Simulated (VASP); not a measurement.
A run of VASP 6.6.1:

INCAR

```
ALGO = Normal
DIPOL = 0.5 0.5 0.273
EDIFF = 1E-6
ENCUT = 400
GGA = PE
GGA_COMPAT = F
IDIPOL = 3
ISIF = 2
ISMEAR = 0
IVDW = 12
LASPH = T
LCHARG = F
LDIPOL = T
LREAL = F
LWAVE = F
NBANDS = 60
NELM = 120
NELMDL = -8
PREC = Accurate
SIGMA = 0.1
```

KPOINTS

```
k-points
0
Gamma
  4 4 1
```

Contents of POSCAR:

```
ZrS2
1.0
    7.3109874536     -0.0625608532      0.0000000000
   -1.8548359532      3.2028119963      0.0000000000
    0.0000000000      0.0000000000     42.1422460860
Zr S
4 8
Direct
    0.0118519469      0.0030789824      0.1995609550
    0.4910144710     -0.0586908409      0.1958890842
    0.1424687747      0.6698622776      0.3453541479
    0.6748585960      0.6342242144      0.3499013506
    0.3324811610      0.3343266083      0.2350168869
    0.8598466765      0.3804454191      0.2294583916
    0.1470119940      0.6479066189      0.1620954637
    0.6571151385      0.6924677437      0.1618331467
   -0.0106823166     -0.0038755688      0.3842338337
    0.5153161682      0.0393846065      0.3833026749
    0.3521998140      0.3565700724      0.3130348008
    0.8265175758      0.3042998663      0.3149430163
```

Potentials or basis: VASP PAW PBE potentials, release 64 (Zr_sv, S).

Launch:

```bash
$ cat potpaw_PBE.64/Zr_sv/POTCAR potpaw_PBE.64/S/POTCAR > POTCAR
$ mpirun -np 1 vasp_std > vasp.out
```

Hardware: 1 thread of Intel(R) Xeon(R) Platinum 8259CL CPU @ 2.50GHz (Skylake/Cascade Lake), with other jobs on the host.

Q: Estimate the wall time of this run.

A: Run time: 25 min on 1 thread of Intel(R) Xeon(R) Platinum 8259CL CPU @ 2.50GHz (Skylake/Cascade Lake), on a shared host, peak memory 0.81 GiB. Counts: scf iterations 30, k points 10.
